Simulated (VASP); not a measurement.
Here is a VASP 6.6.1 calculation.

POSCAR

```
Sc3HgPb
1.0
    4.9540060000      0.0000000000      0.0000000000
    0.0000000000      4.9540060000      0.0000000000
    0.0000000000      0.0000000000      4.9540060000
Pb Hg Sc
1 1 3
Direct
    0.0000000000      0.0000000000      0.0000000000
    0.5000000000      0.5000000000      0.5000000000
    0.0000000000      0.5000000000      0.5000000000
    0.5000000000      0.0000000000      0.5000000000
    0.5000000000      0.5000000000      0.0000000000
```

The input INCAR.step1:

```
PREC     = Accurate       # precision mode
ENCUT    = 550            # plane-wave cutoff, eV
ISMEAR   = -1             # smearing method
SIGMA    = 0.0766         # smearing width, eV
LREAL    = False          # projectors in reciprocal space
LASPH    = True           # aspherical terms in the spheres
NELM     = 120            # most SCF steps
NBANDS   = 38             # bands
GGA      = PE             # functional
ALGO     = Normal         # electronic algorithm
EDIFF    = 1E-5           # SCF threshold, eV
LWAVE    = True           # write WAVECAR
LCHARG   = False          # write CHGCAR
GGA_COMPAT= False
```

The input INCAR.step2:

```
PREC     = Accurate       # precision mode
ENCUT    = 550            # plane-wave cutoff, eV
EDIFF    = 1E-6           # SCF threshold, eV
ISMEAR   = -1             # smearing method
SIGMA    = 0.0766         # smearing width, eV
LREAL    = False          # projectors in reciprocal space
LASPH    = True           # aspherical terms in the spheres
NELM     = 120            # most SCF steps
ALGO     = Normal         # electronic algorithm
ISIF     = 2              # what is computed and relaxed
LWAVE    = False          # write WAVECAR
LCHARG   = False          # write CHGCAR
METAGGA  = R2SCAN         # meta-GGA
LMIXTAU  = True         
NBANDS   = 38             # bands
ISTART   = 1            
GGA_COMPAT= False
```

File KPOINTS:

```
Automatic mesh
0
Gamma
  7 7 7
```

Potentials or basis: VASP PAW PBE potentials, release 64 (Pb_d, Hg, Sc_sv).

Launch:

```console
$ cat potpaw_PBE.64/Pb_d/POTCAR potpaw_PBE.64/Hg/POTCAR potpaw_PBE.64/Sc_sv/POTCAR > POTCAR
$ cp INCAR.step1 INCAR
$ mpirun -np 1 vasp_std > vasp.out
$ cp INCAR.step2 INCAR
$ mpirun -np 1 vasp_std > vasp.out
```

(1) Predict the pressure.

(2) Predict the band gap on the k mesh.

Answers

(1) 13.9 GPa.

(2) zero (an odd number of electrons rules out a gap without spin polarisation).

Caveat: the cell stands under pressure; the PAW data sets were made with another functional, which shifts forces and pressure a little; spin-orbit coupling is left out, which moves the levels of the heavy elements.

The r2SCAN single point behind this (5 atoms in its input) took 13 min of wall time on one MPI rank of Intel Xeon 8481C. The host was shared with other jobs, which can slow a run.
